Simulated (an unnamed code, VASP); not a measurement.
# One calculation of Ta2GeO, two programs

```
Ta Ge O
1.0
     3.69768    0.00000    0.00000
     0.00000    3.69768    0.00000
     0.00000    0.00000    5.40516
Ta Ge O
2 1 1
Direct
  0.50000 0.00000 0.85174
  0.00000 0.50000 0.14826
  0.00000 0.00000 0.50000
  0.50000 0.50000 0.00000
```

Change from the starting cell: species swapped into the ZnGeAs2 type (P-4m2, No. 115).

Alike in both runs: task relaxation of cell and atoms; functional PBE; k mesh 12 × 12 × 10; occupations gaussian, width 0.1 eV; no spin polarisation.

```csv
,VASP,unnamed code
version,VASP 6.6.1,unnamed code
potentials or method,"VASP PAW PBE potentials, release 64 (Ta_pv, Ge_d, O)","scalar-relativistic, plane waves, PAW"
plane-wave cutoff (eV),600,420
valence electrons in the cell,42,46
```

```tsv
	VASP	unnamed code	unnamed code less VASP
gap on the k mesh at the Fermi level, each at its own relaxed structure (eV)	none	none	-
relaxed volume (Å³/atom)	18.41	18.40	-0.008
relaxed length of the cell vector where the two differ most in proportion (Å)	5.255	5.270	+0.0151
```

A gap of «none» marks a metal or a gap that the smearing closes. VASP's potentials hold 42 valence electrons a cell and the unnamed code's 46, so a difference there can come from the potentials and not from the codes.

Spin-orbit coupling is off throughout.

Cost of the runs:

|  | VASP | unnamed code |
| --- | --- | --- |
| wall time | not given | 208 s |
| run on | 1 core | 1 thread |
| processor | Intel Xeon 8259CL | Intel Xeon Platinum 8488C (Sapphire Rapids) |
| launch command | `mpirun -np 1 vasp_std > vasp.out` | `dft run input.yaml --threads 1 --pin off --max-ram 2560MiB --backend cpu --events-out ev --progress --plain --runs-dir out` |

Each run was timed once on a host shared with other jobs, which can slow it. The unnamed code's time covers its whole relaxation, of 8 steps. The unnamed code was a development build.
